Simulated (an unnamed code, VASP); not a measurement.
Ga2Si: VASP beside the unnamed code

```
CELL_PARAMETERS angstrom
4.81421 0.00000 0.00000
-2.40710 4.16923 0.00000
0.00000 0.00000 2.66014
ATOMIC_POSITIONS crystal
Ga 0.33333 0.66667 0.50000
Ga 0.66667 0.33333 0.50000
Si 0.00000 0.00000 0.00000
```

Alike in both runs: task relaxation of cell and atoms; functional PBE; k mesh 12 × 12 × 18; occupations gaussian, width 0.1 eV; no spin polarisation.

|  | VASP | unnamed code |
| --- | --- | --- |
| version | VASP 6.6.1 | unnamed code |
| potentials or method | VASP PAW PBE potentials, release 64 (Ga_d, Si) | scalar-relativistic, plane waves, PAW |
| plane-wave cutoff (eV) | 600 | 420 |
| valence electrons in the cell | 30 | 30 |

```tsv
	VASP	unnamed code	unnamed code less VASP
gap on the k mesh at the Fermi level, each at its own relaxed structure (eV)	none	none	-
relaxed volume (Å³/atom)	17.86	17.83	-0.030
relaxed length of the cell vector where the two differ most in proportion (Å)	4.801	4.796	-0.0044
```

A gap of «none» marks a metal or a gap that the smearing closes.

How long it took:

- unnamed code: 28 s of wall time on 1 thread of an Intel Xeon 6975P-C (Granite Rapids), started by `dft run input.yaml --threads 1 --pin off --max-ram 2560MiB --backend cpu --events-out ev --progress --plain --runs-dir out`.

Each time is that of a single run on a shared host, so it is rough. The unnamed code's time covers its whole relaxation, of 5 steps. The unnamed code was a development build.
